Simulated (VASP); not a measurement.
# TaN in VASP: a series of runs

The runs below take TaN through single point, with PBE.

Program: VASP 6.6.1. These are calculated values, not measurements. Logs are shortened: lines on timing, memory, paths and dates and some standing lists are left out, and cuts for length are marked.

### 1 The cell of the first run

The structure is hexagonal, space group P6_3/mmc (No. 194). Conventional cell: a = 2.917 Å, b = 2.917 Å, c = 5.914 Å, α = 90.00°, β = 90.00°, γ = 120.00°. Ta (site symmetry -3m) has 6 N at 2.24 Å and 8 Ta at 2.92 to 2.96 Å within 3.0 Å. Within 3.0 Å of N (site symmetry -6m2) lie 6 Ta at 2.24 Å and 6 N at 2.92 Å.

### 2 Single point, PBE

Contents of INCAR:

```
SYSTEM = TaN
  PREC = Accurate
  ENCUT = 520
  EDIFF = 1E-6
  ISMEAR = 0
  SIGMA = 0.15
  LREAL = .False.
  LASPH = .True.
  NELM = 60
  ALGO = Normal
  ISIF = 2
  LWAVE = .False.
  LCHARG = .False.
  GGA = PE
  NBANDS = 24
```

Contents of KPOINTS:

```
Automatic mesh
0
Gamma
  15 15 8
  0 0 0
```

Contents of POSCAR:

```
TaN
1.0
    2.9168996769      0.0000000000      0.0000000000
   -1.4584498385      2.5261092205      0.0000000000
    0.0000000000      0.0000000000      5.9142266377
Ta N
2 2
Direct
    0.0000000000      0.0000000000      0.0000000000
    0.0000000000      0.0000000000      0.5000000000
    0.3333333333      0.6666666667      0.2500000000
    0.6666666667      0.3333333333      0.7500000000
```

Potentials or basis: VASP PAW PBE potentials, release 64 (Ta_pv, N).

Started as:

```sh
$ cat potpaw_PBE.64/Ta_pv/POTCAR potpaw_PBE.64/N/POTCAR > POTCAR
$ mpirun -np 1 vasp_std > vasp.out
```

OUTCAR:

```text
SYSTEM = TaN
   PREC = Accurate
   ENCUT = 520
   EDIFF = 1E-6
   ISMEAR = 0
   LREAL = .False.
   LASPH = .True.
   NELM = 60
   ISIF = 2
   GGA = PE

 ion  position               nearest neighbor table
   1  0.000  0.000  0.000-   3 2.24   4 2.24   4 2.24   3 2.24   4 2.24   3 2.24   2 2.96   2 2.96

   2  0.000  0.000  0.500-   3 2.24   4 2.24   4 2.24   3 2.24   4 2.24   3 2.24   1 2.96   1 2.96

   3  0.333  0.667  0.250-   1 2.24   2 2.24   1 2.24   2 2.24   1 2.24   2 2.24
   4  0.667  0.333  0.750-   1 2.24   2 2.24   1 2.24   2 2.24   1 2.24   2 2.24

  LATTYP: Found a hexagonal cell.
 ALAT       =     2.9168996769
 C/A-ratio  =     2.0275728660

  Lattice vectors:

 A1 = (   2.9168996769,   0.0000000000,   0.0000000000)
 A2 = (  -1.4584498385,   2.5261092205,   0.0000000000)
 A3 = (   0.0000000000,   0.0000000000,   5.9142266377)

Analysis of symmetry for initial positions (statically):
=====================================================================
 Subroutine PRICEL returns:
 Original cell was already a primitive cell.

 Routine SETGRP: Setting up the symmetry group for a
 hexagonal supercell.

 Subroutine GETGRP returns: Found 24 space group operations
 (whereof 12 operations were pure point group operations)
 out of a pool of 24 trial point group operations.

The static configuration has the point symmetry D_3d.
 The point group associated with its full space group is D_6h.

Analysis of symmetry for dynamics (positions and initial velocities):
=====================================================================
 Subroutine PRICEL returns:
 Original cell was already a primitive cell.

 Routine SETGRP: Setting up the symmetry group for a
 hexagonal supercell.

 Subroutine GETGRP returns: Found 24 space group operations
 (whereof 12 operations were pure point group operations)
 out of a pool of 24 trial point group operations.

The dynamic configuration has the point symmetry D_3d.
 The point group associated with its full space group is D_6h.

 Subroutine INISYM returns: Found 24 space group operations
 (whereof 12 operations are pure point group operations),
 and found     1 'primitive' translations

----------------------------------------------------------------------------------------

                                     Primitive cell

  volume of cell :      43.5784

  direct lattice vectors                    reciprocal lattice vectors
     2.916899677  0.000000000  0.000000000     0.342829754  0.197932851  0.000000000
    -1.458449838  2.526109220  0.000000000     0.000000000  0.395865702  0.000000000
     0.000000000  0.000000000  5.914226638     0.000000000  0.000000000  0.169083815

  length of vectors
     2.916899677  2.916899677  5.914226638     0.395865702  0.395865702  0.169083815

  position of ions in fractional coordinates (direct lattice)
     0.000000000  0.000000000  0.000000000
     0.000000000  0.000000000  0.500000000
     0.333333333  0.666666667  0.250000000
     0.666666667  0.333333333  0.750000000

  ion indices of the primitive-cell ions
   primitive index   ion index
                 1           1
                 2           2
                 3           3
                 4           4

----------------------------------------------------------------------------------------

 KPOINTS: Automatic mesh

Automatic generation of k-mesh.
 Grid dimensions read from file:
 generate k-points for:   15   15    8

 Generating k-lattice:

  Cartesian coordinates                     Fractional coordinates (reciprocal lattice)
     0.022855317  0.013195523  0.000000000     0.066666667  0.000000000  0.000000000
     0.000000000  0.026391047  0.000000000     0.000000000  0.066666667  0.000000000
     0.000000000  0.000000000  0.021135477     0.000000000  0.000000000  0.125000000

  Length of vectors
     0.026391047  0.026391047  0.021135477

  Shift w.r.t. Gamma in fractional coordinates (k-lattice)
     0.000000000  0.000000000  0.000000000

 Subroutine IBZKPT returns following result:
 ===========================================

 Found    135 irreducible k-points:

 Following reciprocal coordinates:
            Coordinates               Weight
  0.000000  0.000000  0.000000      1.000000
  0.066667 -0.000000  0.000000      6.000000
  0.133333 -0.000000  0.000000      6.000000
  0.200000  0.000000  0.000000      6.000000
  0.266667 -0.000000  0.000000      6.000000
  0.333333 -0.000000  0.000000      6.000000
[... 16 lines left out ...]
  0.333333  0.200000  0.000000     12.000000
  0.400000  0.200000  0.000000      6.000000
 [... further k-points ...]
   k-points           NKPTS =    135   k-points in BZ     NKDIM =    135   number of bands    NBANDS=     24
   number of dos      NEDOS =    301   number of ions     NIONS =      4
   total plane-waves  NPLWV =  27648
   dimension x,y,z NGX =    24 NGY =   24 NGZ =   48
   dimension x,y,z NGXF=    48 NGYF=   48 NGZF=   96
   ions per type =               2   2
   NGX,Y,Z   is equivalent  to a cutoff of  13.68, 13.68, 13.49 a.u.
   NGXF,Y,Z  is equivalent  to a cutoff of  27.36, 27.36, 26.99 a.u.
 SYSTEM =  TaN
   PREC   = accura    normal or accurate (medium, high low for compatibility)
   ISTART =      0    job   : 0-new  1-cont  2-samecut
   ICHARG =      2    charge: 1-file 2-atom 10-const
   ISPIN  =      1    spin polarized calculation?
   LNONCOLLINEAR =      F non collinear calculations
   LSORBIT =      F    spin-orbit coupling
   LASPH  =      T    aspherical Exc in radial PAW
   ENCUT  =  520.0 eV  38.22 Ry    6.18 a.u.   5.42  5.42 11.00*2*pi/ulx,y,z
   NELM   =     60;   NELMIN=  2; NELMDL= -5     # of ELM steps
   EDIFF  = 0.1E-05   stopping-criterion for ELM
   LREAL  =      F    real-space projection
   EDIFFG = 0.1E-04   stopping-criterion for IOM
   NSW    =      0    number of steps for IOM
   IBRION =     -1    ionic relax: 0-MD 1-quasi-New 2-CG
   NFREE  =      0    steps in history (QN), initial steepest desc. (CG)
   ISIF   =      2    stress and relaxation
   ISYM   =      2    0-nonsym 1-usesym 2-fastsym
   POTIM  = 0.5000    time-step for ionic-motion
   TEBEG  =    0.0;   TEEND  =   0.0 temperature during run
   PSTRESS=    0.0 pullay stress
   NELECT =      32.0000    total number of electrons
   NUPDOWN=      -1.0000    fix difference up-down
   EMIN   =  10.00;   EMAX   =-10.00  energy-range for DOS
   EFERMI =   0.00;   METHOD = LEGACY
   ISMEAR =     0;   SIGMA  =   0.15  broadening in eV -4-tet -1-fermi 0-gaus
   EFERMI_NEDOS =   21; number of points for ismear=-14 and -15
   IALGO  =     38    algorithm
   IMIX   =      4    mixing-type and parameters
     AMIX     =   0.40;   BMIX     =  1.00
     AMIX_MAG =   1.60;   BMIX_MAG =  1.00
  volume/ion in A,a.u.               =      10.89        73.52
  Fermi-wavevector in a.u.,A,eV,Ry     =   1.476956  2.791043 29.679746  2.181400
  Thomas-Fermi vector in A             =   2.591419
   LORBIT       =      0    0 simple, 1 ext, 2 COOP (PROOUT), +10 PAW based schemes
   GGA     = PE    functional components
   LHFCALC =     F    Hartree Fock is set to
   AEXX    =    0.0000 exact exchange contribution
   IVDW    =     0    specifies the selected vdW correction
   LEPSILON=     F    determine dielectric tensor
   LRPA    =     F    only Hartree local field effects (RPA)
 non-spin polarized calculation
 Gauss-broadening in eV      SIGMA  =   0.15
  energy-cutoff  :      520.00
  volume of cell :       43.58
 maximum number of plane-waves:      1221
 NGX is ok and might be reduce to    24

 number of electron      32.0000005 magnetization

 Free energy of the ion-electron system (eV)
  ---------------------------------------------------
  ext. energy  EPLUGINS =         0.00000000
  ---------------------------------------------------
  free energy    TOTEN  =       -44.03004799 eV

  energy without entropy =      -44.01863367  energy(sigma->0) =      -44.02434083

 E-fermi :   8.1598     XC(G=0): -13.2882

 val. band max:        8.1596402203   @ k =   0.2667   0.2667   0.1250
 cond. band min:       8.1723755562   @ k =   0.3333   0.2667   0.0000
 fundamental gap:      0.0127353358
 Fermi energy:         8.1598041345

 k-point     1 :       0.0000    0.0000    0.0000
  band No.  band energies     occupation
      1     -27.4572      2.00000
      2     -26.7091      2.00000
      3     -26.4554      2.00000
      4     -26.4554      2.00000
      5     -26.3947      2.00000
      6     -26.3947      2.00000
[... 16 lines left out ...]
     23      12.0990      0.00000
     24      14.1202      0.00000

 k-point     2 :       0.0667   -0.0000    0.0000
  band No.  band energies     occupation
      1     -27.4459      2.00000
      2     -26.7025      2.00000
      3     -26.5062      2.00000
      4     -26.4663      2.00000
      5     -26.4413      2.00000
      6     -26.4048      2.00000
[... 16 lines left out ...]
     23      12.1475      0.00000
     24      13.9260      0.00000

 k-point     3 :       0.1333   -0.0000    0.0000
  band No.  band energies     occupation
      1     -27.4139      2.00000
      2     -26.6836      2.00000
      3     -26.6476      2.00000
      4     -26.5714      2.00000
      5     -26.4968      2.00000
      6     -26.4336      2.00000
[... 16 lines left out ...]
     23      12.4269      0.00000
     24      13.7082      0.00000

 k-point     4 :       0.2000    0.0000    0.0000
  band No.  band energies     occupation
      1     -27.3663      2.00000
      2     -26.8500      2.00000
      3     -26.7589      2.00000
      4     -26.6554      2.00000
      5     -26.5415      2.00000
      6     -26.4756      2.00000
[... 16 lines left out ...]
     23      13.0130      0.00000
     24      14.0524      0.00000

 k-point     5 :       0.2667   -0.0000    0.0000
  band No.  band energies     occupation
      1     -27.3116      2.00000
      2     -27.0741      2.00000
      3     -26.9677      2.00000
      4     -26.6231      2.00000
      5     -26.5924      2.00000
      6     -26.5234      2.00000
[... 16 lines left out ...]
     23      13.7136      0.00000
     24      14.8630      0.00000

 k-point     6 :       0.3333   -0.0000    0.0000
  band No.  band energies     occupation
      1     -27.2912      2.00000
      2     -27.2486      2.00000
      3     -27.1618      2.00000
      4     -26.6405      2.00000
      5     -26.5921      2.00000
      6     -26.5688      2.00000
[... 16 lines left out ...]
     23      14.3255      0.00000
     24      15.3006      0.00000
[... 379 lines left out ...]
 k-point    21 :       0.2000    0.2000    0.0000
  band No.  band energies     occupation
      1     -27.2449      2.00000
      2     -27.2344      2.00000
      3     -27.1171      2.00000
      4     -26.7588      2.00000
      5     -26.6790      2.00000
      6     -26.5842      2.00000
[... 16 lines left out ...]
     23      13.6758      0.00000
     24      14.6693      0.00000

 k-point    22 :       0.2667    0.2000    0.0000
  band No.  band energies     occupation
      1     -27.3302      2.00000
      2     -27.2071      2.00000
      3     -27.2049      2.00000
      4     -26.8528      2.00000
      5     -26.7662      2.00000
      6     -26.5615      2.00000
[... 16 lines left out ...]
     23      14.0944      0.00000
     24      15.1369      0.00000

 k-point    23 :       0.3333    0.2000    0.0000
  band No.  band energies     occupation
      1     -27.3897      2.00000
      2     -27.2631      2.00000
      3     -27.1773      2.00000
      4     -26.9214      2.00000
      5     -26.8296      2.00000
      6     -26.5460      2.00000
[... 16 lines left out ...]
     23      14.5057      0.00000
     24      15.5309      0.00000

 k-point    24 :       0.4000    0.2000    0.0000
  band No.  band energies     occupation
      1     -27.4096      2.00000
      2     -27.2819      2.00000
      3     -27.1674      2.00000
      4     -26.9467      2.00000
      5     -26.8528      2.00000
      6     -26.5405      2.00000
[... 16 lines left out ...]
     23      14.6605      0.00000
     24      15.7098      0.00000

 [... further k-points ...]

------------------------ aborting loop because EDIFF is reached ----------------------------------------

  FORCE on cell =-STRESS in cart. coord.  units (eV):
  Direction    XX          YY          ZZ          XY          YZ          ZX
  --------------------------------------------------------------------------------------
  -------------------------------------------------------------------------------------
  Total        0.2383826      0.2383826      0.1984771     -0.0000000      0.0000000      0.0000000
  in kB        8.7642263      8.7642263      7.2970852     -0.0000000      0.0000000      0.0000000
  external PRESSURE =       8.2751793 kB  Pullay stress =       0.0000000 kB

 VOLUME and BASIS-vectors are now :
 -----------------------------------------------------------------------------
  energy-cutoff  :      520.00
  volume of cell :       43.58
      direct lattice vectors                 reciprocal lattice vectors
     2.916899677  0.000000000  0.000000000     0.342829754  0.197932851  0.000000000
    -1.458449838  2.526109220  0.000000000     0.000000000  0.395865702  0.000000000
     0.000000000  0.000000000  5.914226638     0.000000000  0.000000000  0.169083815

 POSITION                                       TOTAL-FORCE (eV/Angst)
 -----------------------------------------------------------------------------------
      0.00000      0.00000      0.00000        -0.000000      0.000000     -0.000000
      0.00000      0.00000      2.95711        -0.000000      0.000000     -0.000000
     -0.00000      1.68407      1.47856        -0.000000      0.000000      0.000000
      1.45845      0.84204      4.43567         0.000000     -0.000000     -0.000000
 -----------------------------------------------------------------------------------
    total drift:                               -0.000000      0.000000      0.000000

  FREE ENERGIE OF THE ION-ELECTRON SYSTEM (eV)
  ---------------------------------------------------
  free  energy   TOTEN  =       -44.0300479856 eV

  energy  without entropy=      -44.0186336723  energy(sigma->0) =      -44.02434083
```

Wall time 3.4 min (1 thread of Oxide Virtual Turin-like, shared host); peak memory 0.23 GiB.

What came out:

```
Free energy            : -44.0300 eV
Pressure               : 0.8 GPa
Band gap on the k mesh : zero (bands 16 and 17 overlap by 0.95 eV)
```

Stress tensor (GPa, compression positive):
```
0.88 0.00 0.00
0.00 0.88 0.00
0.00 0.00 0.73
```

Caveat: spin-orbit coupling is left out, which moves the levels of the heavy elements.

### 3 Single point, PBE (atoms displaced along a vibrational mode)

Contents of INCAR:

```
  PREC = Accurate
  ENCUT = 520
  EDIFF = 1E-6
  ISMEAR = 0
  SIGMA = 0.15
  LREAL = F
  LASPH = T
  NELM = 60
  ALGO = Fast
  ISIF = 2
  LWAVE = F
  LCHARG = T
  GGA = PE
  LELF = T
  LVHAR = T
  NBANDS = 24
```

Contents of KPOINTS:

```
Automatic mesh
0
Gamma
  15 15 8
```

POSCAR: that of step 2 with these lines changed.

```diff
@@ -8,4 +8,4 @@
 Direct
-    0.0000000000      0.0000000000      0.0000000000
-    0.0000000000      0.0000000000      0.5000000000
+   -0.0098966426     -0.0197932851      0.0000000000
+    0.0098966426      0.0197932851      0.5000000000
     0.3333333333      0.6666666667      0.2500000000
```

Potentials or basis: VASP PAW PBE potentials, release 64 (Ta_pv, N).

Started as:

```sh
$ cat potpaw_PBE.64/Ta_pv/POTCAR potpaw_PBE.64/N/POTCAR > POTCAR
$ mpirun -np 1 vasp_std > vasp.out
```

Run time: 10 min. Hardware: 1 thread of Oxide Virtual Turin-like, shared host; peak memory 0.36 GiB.

It converged, with:

```
Free energy            : -43.9966 eV
Pressure               : 1.2 GPa
Largest force          : 0.667 eV/Å
Band gap on the k mesh : zero (bands 16 and 17 overlap by 0.95 eV)
```

Forces in eV/Å, atoms in the order of the input:
```
Ta   0.000  0.667  0.001
Ta   0.000 -0.667  0.001
N    0.000  0.013 -0.001
N    0.000 -0.013 -0.001
```

Stress tensor (GPa, compression positive):
```
1.04 0.00 0.00
0.00 1.20 0.00
0.00 0.00 1.36
```

Levels at points of the mesh, in eV from the Fermi level:
```
           k point  band 12  band 13  band 14  band 15  band 16  band 17  band 18  band 19  band 20  band 21
(0.00, 0.00, 0.00)    -4.30    -3.50    -2.03    -2.02    -0.25    -0.24     0.56     0.57     2.31     3.13
(0.00, 0.00, 0.50)    -3.87    -3.86    -3.86    -0.67    -0.67     0.98     0.98     0.98     0.98     4.31
```

Caveat: the cell differs from its parent crystal (atoms displaced along a vibrational mode); spin-orbit coupling is left out, which moves the levels of the heavy elements.

### 4 Single point, PBE (atoms displaced along a vibrational mode)

Contents of INCAR:

```
SYSTEM = TaN
ALGO = Fast
EDIFF = 1E-6
ENCUT = 520
GGA = PE
ISIF = 2
ISMEAR = 0
LASPH = .TRUE.
LCHARG = .FALSE.
LREAL = .FALSE.
LWAVE = .FALSE.
NBANDS = 24
NELM = 100
PREC = Accurate
SIGMA = 0.15
```

Contents of KPOINTS:

```
k-points
0
G
  15 15 8
  0 0 0
```

POSCAR: that of step 3 with these lines changed.

```diff
@@ -8,4 +8,4 @@
 Direct
-   -0.0098966426     -0.0197932851      0.0000000000
-    0.0098966426      0.0197932851      0.5000000000
+   -0.0171414877      0.0000000000      0.0000000000
+    0.0171414877      0.0000000000      0.5000000000
     0.3333333333      0.6666666667      0.2500000000
```

Started as:

```sh
$ cat potpaw_PBE.64/Ta_pv/POTCAR potpaw_PBE.64/N/POTCAR > POTCAR
$ mpirun -np 1 vasp_std > vasp.out
```

It took 8.7 min on 1 thread of Oxide Virtual Turin-like, shared host; peak memory 0.36 GiB.

It converged, with:

```yaml
Free_energy: -43.9966 eV
Pressure: 1.2 GPa
Largest_force: 0.667 eV/Å
Band_gap_on_the_k_mesh: zero (bands 16 and 17 overlap by 0.94 eV)
```

Forces on the atoms (eV/Å):
```
Ta   0.667  0.000  0.000
Ta  -0.667  0.000  0.000
N    0.000 -0.013  0.000
N    0.000  0.013  0.000
```

Stress tensor (GPa, compression positive):
```
1.22 0.00 0.00
0.00 1.06 0.00
0.00 0.00 1.38
```

Levels at points of the mesh, in eV from the Fermi level:
```csv
k point,band 14,band 15,band 16,band 17,band 18,band 19
"(0.00, 0.00, 0.00)",-2.03,-2.02,-0.25,-0.24,0.56,0.57
"(0.00, 0.00, 0.50)",-3.86,-0.67,-0.67,0.98,0.98,0.98
```

Caveat: the cell differs from its parent crystal (atoms displaced along a vibrational mode); spin-orbit coupling is left out, which moves the levels of the heavy elements.

### 5 Summary

| cell | gap on the mesh (eV) | pressure (GPa) | largest force (eV/Å) |
| --- | --- | --- | --- |
| as given, atomic positions A | none | 0.8 | - |
| as given, atomic positions B | none | 1.2 | 0.67 |
| as given, atomic positions C | none | 1.2 | 0.67 |

Alike in all rows: task single point; level PBE; potentials or basis VASP PAW PBE potentials, release 64 (Ta_pv, N); no spin polarisation; k mesh 15 × 15 × 8; cutoff (eV) 520; smearing gaussian 0.15 eV.

Caveats: spin-orbit coupling is left out, which moves the levels of the heavy elements.

Total energies depend on the potentials used, so only differences within one code and one set of settings carry meaning.

The gap in the log of VASP goes by the Fermi energy; the results here count the filled bands.